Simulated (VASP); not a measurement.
# AlRu (Pm-3m) in VASP: single point with PBE+D3(BJ)

Aim: the single point of AlRu with PBE+D3(BJ).

All numbers are computed with VASP 6.6.1; they aren't measurements. Logs are shortened: lines on timing, memory, paths and dates and some standing lists are left out, and cuts for length are marked.

### 1 The cell of the first run

The structure is cubic, space group Pm-3m (No. 221). Conventional cell: a = 2.992 Å, b = 2.992 Å, c = 2.992 Å, α = 90.00°, β = 90.00°, γ = 90.00°. Within 3.4 Å of Al (site symmetry m-3m) lie 8 Ru at 2.59 Å and 6 Al at 2.99 Å. Ru (site symmetry m-3m) has 8 Al at 2.59 Å and 6 Ru at 2.99 Å within 3.4 Å.

### 2 Single point, PBE+D3(BJ)

Contents of INCAR:

```
SYSTEM = AlRu
PREC = Accurate
ENCUT = 500
EDIFF = 1E-6
ISMEAR = -1
SIGMA = 0.1
LREAL = .False.
LASPH = .True.
NELM = 120
ALGO = Normal
ISIF = 2
LWAVE = .False.
LCHARG = .False.
GGA = PE
IVDW = 12
NBANDS = 16
GGA_COMPAT = .False.
```

Contents of KPOINTS:

```
regular mesh
0
Gamma
  15 15 15
  0 0 0
```

Contents of POSCAR:

```
AlRu
1.0
    2.9916000000      0.0000000000      0.0000000000
    0.0000000000      2.9916000000      0.0000000000
    0.0000000000      0.0000000000      2.9916000000
Al Ru
1 1
Direct
    0.0000000000      0.0000000000      0.0000000000
    0.5000000000      0.5000000000      0.5000000000
```

Potentials or basis: VASP PAW PBE potentials, release 64 (Al, Ru_pv).

The run is started by

```sh
$ cat potpaw_PBE.64/Al/POTCAR potpaw_PBE.64/Ru_pv/POTCAR > POTCAR
$ mpirun -np 1 vasp_std > vasp.out
```

OUTCAR:

```text
SYSTEM = AlRu
   PREC = Accurate
   ENCUT = 500
   EDIFF = 1E-6
   ISMEAR = -1
   LREAL = .False.
   LASPH = .True.
   NELM = 120
   ISIF = 2
   GGA = PE
   IVDW = 12
 IVDW          = 12

 ion  position               nearest neighbor table
   1  0.000  0.000  0.000-   2 2.59   2 2.59   2 2.59   2 2.59   2 2.59   2 2.59   2 2.59   2 2.59

   2  0.500  0.500  0.500-   1 2.59   1 2.59   1 2.59   1 2.59   1 2.59   1 2.59   1 2.59   1 2.59

  LATTYP: Found a simple cubic cell.
 ALAT       =     2.9916000000

  Lattice vectors:

 A1 = (   2.9916000000,   0.0000000000,   0.0000000000)
 A2 = (   0.0000000000,   2.9916000000,   0.0000000000)
 A3 = (   0.0000000000,   0.0000000000,   2.9916000000)

Analysis of symmetry for initial positions (statically):
=====================================================================
 Subroutine PRICEL returns:
 Original cell was already a primitive cell.

 Routine SETGRP: Setting up the symmetry group for a
 simple cubic supercell.

 Subroutine GETGRP returns: Found 48 space group operations
 (whereof 48 operations were pure point group operations)
 out of a pool of 48 trial point group operations.

The static configuration has the point symmetry O_h .

Analysis of symmetry for dynamics (positions and initial velocities):
=====================================================================
 Subroutine PRICEL returns:
 Original cell was already a primitive cell.

 Routine SETGRP: Setting up the symmetry group for a
 simple cubic supercell.

 Subroutine GETGRP returns: Found 48 space group operations
 (whereof 48 operations were pure point group operations)
 out of a pool of 48 trial point group operations.

The dynamic configuration has the point symmetry O_h .

 Subroutine INISYM returns: Found 48 space group operations
 (whereof 48 operations are pure point group operations),
 and found     1 'primitive' translations

----------------------------------------------------------------------------------------

                                     Primitive cell

  volume of cell :      26.7738

  direct lattice vectors                    reciprocal lattice vectors
     2.991600000  0.000000000  0.000000000     0.334269287  0.000000000  0.000000000
     0.000000000  2.991600000  0.000000000     0.000000000  0.334269287  0.000000000
     0.000000000  0.000000000  2.991600000     0.000000000  0.000000000  0.334269287

  length of vectors
     2.991600000  2.991600000  2.991600000     0.334269287  0.334269287  0.334269287

  position of ions in fractional coordinates (direct lattice)
     0.000000000  0.000000000  0.000000000
     0.500000000  0.500000000  0.500000000

  ion indices of the primitive-cell ions
   primitive index   ion index
                 1           1
                 2           2

----------------------------------------------------------------------------------------

 KPOINTS: regular mesh

Automatic generation of k-mesh.
 Grid dimensions read from file:
 generate k-points for:   15   15   15

 Generating k-lattice:

  Cartesian coordinates                     Fractional coordinates (reciprocal lattice)
     0.022284619  0.000000000  0.000000000     0.066666667  0.000000000  0.000000000
     0.000000000  0.022284619  0.000000000     0.000000000  0.066666667  0.000000000
     0.000000000  0.000000000  0.022284619     0.000000000  0.000000000  0.066666667

  Length of vectors
     0.022284619  0.022284619  0.022284619

  Shift w.r.t. Gamma in fractional coordinates (k-lattice)
     0.000000000  0.000000000  0.000000000

 Subroutine IBZKPT returns following result:
 ===========================================

 Found    120 irreducible k-points:

 Following reciprocal coordinates:
            Coordinates               Weight
  0.000000  0.000000  0.000000      1.000000
  0.066667  0.000000  0.000000      6.000000
  0.133333  0.000000  0.000000      6.000000
  0.200000  0.000000  0.000000      6.000000
  0.266667  0.000000  0.000000      6.000000
  0.333333  0.000000  0.000000      6.000000
[... 16 lines left out ...]
  0.266667  0.200000  0.000000     24.000000
  0.333333  0.200000  0.000000     24.000000
 [... further k-points ...]
   k-points           NKPTS =    120   k-points in BZ     NKDIM =    120   number of bands    NBANDS=     16
   number of dos      NEDOS =    301   number of ions     NIONS =      2
   total plane-waves  NPLWV =  13824
   dimension x,y,z NGX =    24 NGY =   24 NGZ =   24
   dimension x,y,z NGXF=    48 NGYF=   48 NGZF=   48
   ions per type =               1   1
   NGX,Y,Z   is equivalent  to a cutoff of  13.34, 13.34, 13.34 a.u.
   NGXF,Y,Z  is equivalent  to a cutoff of  26.67, 26.67, 26.67 a.u.
 SYSTEM =  AlRu
   PREC   = accura    normal or accurate (medium, high low for compatibility)
   ISTART =      0    job   : 0-new  1-cont  2-samecut
   ICHARG =      2    charge: 1-file 2-atom 10-const
   ISPIN  =      1    spin polarized calculation?
   LNONCOLLINEAR =      F non collinear calculations
   LSORBIT =      F    spin-orbit coupling
   LASPH  =      T    aspherical Exc in radial PAW
   ENCUT  =  500.0 eV  36.75 Ry    6.06 a.u.   5.45  5.45  5.45*2*pi/ulx,y,z
   NELM   =    120;   NELMIN=  2; NELMDL= -5     # of ELM steps
   EDIFF  = 0.1E-05   stopping-criterion for ELM
   LREAL  =      F    real-space projection
   EDIFFG = 0.1E-04   stopping-criterion for IOM
   NSW    =      0    number of steps for IOM
   IBRION =     -1    ionic relax: 0-MD 1-quasi-New 2-CG
   NFREE  =      0    steps in history (QN), initial steepest desc. (CG)
   ISIF   =      2    stress and relaxation
   ISYM   =      2    0-nonsym 1-usesym 2-fastsym
   POTIM  = 0.5000    time-step for ionic-motion
   TEBEG  =    0.0;   TEEND  =   0.0 temperature during run
   PSTRESS=    0.0 pullay stress
   NELECT =      17.0000    total number of electrons
   NUPDOWN=      -1.0000    fix difference up-down
   EMIN   =  10.00;   EMAX   =-10.00  energy-range for DOS
   EFERMI =   0.00;   METHOD = LEGACY
   ISMEAR =    -1;   SIGMA  =   0.10  broadening in eV -4-tet -1-fermi 0-gaus
   EFERMI_NEDOS =   21; number of points for ismear=-14 and -15
   IALGO  =     38    algorithm
   IMIX   =      4    mixing-type and parameters
     AMIX     =   0.40;   BMIX     =  1.00
     AMIX_MAG =   1.60;   BMIX_MAG =  1.00
  volume/ion in A,a.u.               =      13.39        90.34
  Fermi-wavevector in a.u.,A,eV,Ry     =   1.407087  2.659009 26.938090  1.979894
  Thomas-Fermi vector in A             =   2.529382
   LORBIT       =      0    0 simple, 1 ext, 2 COOP (PROOUT), +10 PAW based schemes
   GGA     = PE    functional components
   LHFCALC =     F    Hartree Fock is set to
   AEXX    =    0.0000 exact exchange contribution
   IVDW    =    12    specifies the selected vdW correction
   LEPSILON=     F    determine dielectric tensor
   LRPA    =     F    only Hartree local field effects (RPA)
 non-spin polarized calculation
  energy-cutoff  :      500.00
  volume of cell :       26.77
 maximum number of plane-waves:       707
 NGX is ok and might be reduce to    24

 number of electron      16.9999995 magnetization

 Free energy of the ion-electron system (eV)
  ---------------------------------------------------
  ext. energy  EPLUGINS =         0.00000000
  ---------------------------------------------------
  free energy    TOTEN  =       -14.28464535 eV

  energy without entropy =      -14.23547257  energy(sigma->0) =      -14.26005896

 E-fermi :  10.7305     XC(G=0): -12.5662

 val. band max:       10.7272138559   @ k =   0.4667   0.3333   0.1333
 cond. band min:      10.7389728752   @ k =   0.1333   0.0667   0.0667
 fundamental gap:      0.0117590193
 Fermi energy:        10.7305195417

 k-point     1 :       0.0000    0.0000    0.0000
  band No.  band energies     occupation
      1     -31.0482      2.00000
      2     -31.0482      2.00000
      3     -31.0482      2.00000
      4       1.0419      2.00000
      5       7.1531      2.00000
      6       7.1531      2.00000
[... 8 lines left out ...]
     15      22.8409      0.00000
     16      25.8254      0.00000

 k-point     2 :       0.0667    0.0000    0.0000
  band No.  band energies     occupation
      1     -31.0573      2.00000
      2     -31.0474      2.00000
      3     -31.0474      2.00000
      4       1.1275      2.00000
      5       7.1832      2.00000
      6       7.1832      2.00000
[... 8 lines left out ...]
     15      22.8411      0.00000
     16      26.0932      0.00000

 k-point     3 :       0.1333    0.0000    0.0000
  band No.  band energies     occupation
      1     -31.0832      2.00000
      2     -31.0452      2.00000
      3     -31.0452      2.00000
      4       1.3806      2.00000
      5       7.2524      2.00000
      6       7.2702      2.00000
[... 8 lines left out ...]
     15      22.8433      0.00000
     16      26.9387      0.00000

 k-point     4 :       0.2000    0.0000    0.0000
  band No.  band energies     occupation
      1     -31.1210      2.00000
      2     -31.0420      2.00000
      3     -31.0420      2.00000
      4       1.7915      2.00000
      5       7.2941      2.00000
      6       7.4036      2.00000
[... 8 lines left out ...]
     15      23.2276      0.00000
     16      28.1118      0.00000
[... 324 lines left out ...]
 k-point    22 :       0.2000    0.2000    0.0000
  band No.  band energies     occupation
      1     -31.1160      2.00000
      2     -31.1116      2.00000
      3     -31.0358      2.00000
      4       2.4871      2.00000
      5       7.4410      2.00000
      6       7.7037      2.00000
[... 8 lines left out ...]
     15      24.9375      0.00000
     16      25.9179      0.00000

 k-point    23 :       0.2667    0.2000    0.0000
  band No.  band energies     occupation
      1     -31.1566      2.00000
      2     -31.1094      2.00000
      3     -31.0321      2.00000
      4       2.9904      2.00000
      5       7.3231      2.00000
      6       7.8825      2.00000
[... 8 lines left out ...]
     15      24.8375      0.00000
     16      25.7887      0.00000

 k-point    24 :       0.3333    0.2000    0.0000
  band No.  band energies     occupation
      1     -31.1971      2.00000
      2     -31.1053      2.00000
      3     -31.0286      2.00000
      4       3.5912      2.00000
      5       6.9633      2.00000
      6       8.0616      2.00000
[... 8 lines left out ...]
     15      23.7249      0.00000
     16      25.4013      0.00000

 [... further k-points ...]

------------------------ aborting loop because EDIFF is reached ----------------------------------------

 Edisp (eV)   -1.02987

 E8    (eV) :    -0.4662

  FORCE on cell =-STRESS in cart. coord.  units (eV):
  Direction    XX          YY          ZZ          XY          YZ          ZX
  --------------------------------------------------------------------------------------
  -------------------------------------------------------------------------------------
  Total      -0.62765    -0.62765    -0.62765     0.00000     0.00000     0.00000
  in kB     -37.55959   -37.55959   -37.55959     0.00000     0.00000     0.00000
  external pressure =      -37.56 kB  Pullay stress =        0.00 kB

 VOLUME and BASIS-vectors are now :
 -----------------------------------------------------------------------------
  energy-cutoff  :      500.00
  volume of cell :       26.77
      direct lattice vectors                 reciprocal lattice vectors
     2.991600000  0.000000000  0.000000000     0.334269287  0.000000000  0.000000000
     0.000000000  2.991600000  0.000000000     0.000000000  0.334269287  0.000000000
     0.000000000  0.000000000  2.991600000     0.000000000  0.000000000  0.334269287

 POSITION                                       TOTAL-FORCE (eV/Angst)
 -----------------------------------------------------------------------------------
      0.00000      0.00000      0.00000         0.000000      0.000000      0.000000
      1.49580      1.49580      1.49580         0.000000      0.000000      0.000000
 -----------------------------------------------------------------------------------
    total drift:                                0.000000     -0.000000     -0.000000

  FREE ENERGIE OF THE ION-ELECTRON SYSTEM (eV)
  ---------------------------------------------------
  free  energy   TOTEN  =       -15.3145186867 eV

  energy  without entropy=      -15.2653459036  energy(sigma->0) =      -15.28993230
```

Run time: 29 s. Hardware: 1 thread of Intel Xeon (Emerald Rapids), shared host; peak memory 0.18 GiB.

Results:

```
Free energy                : -15.3145 eV
Pressure                   : -3.8 GPa
Band gap on the k mesh     : zero (an odd number of electrons rules out a gap without spin polarisation)
Dispersion energy per atom : -0.515 eV
```

Levels at points of the mesh, in eV from the Fermi level:
```csv
k point,band 5,band 6,band 7,band 8,band 9,band 10,band 11,band 12,band 13,band 14
"(0.00, 0.00, 0.00)",-3.58,-3.58,0.17,0.17,0.17,6.06,6.06,6.06,10.96,10.96
```

Caveat: three body term missing; the cell stands under tension.
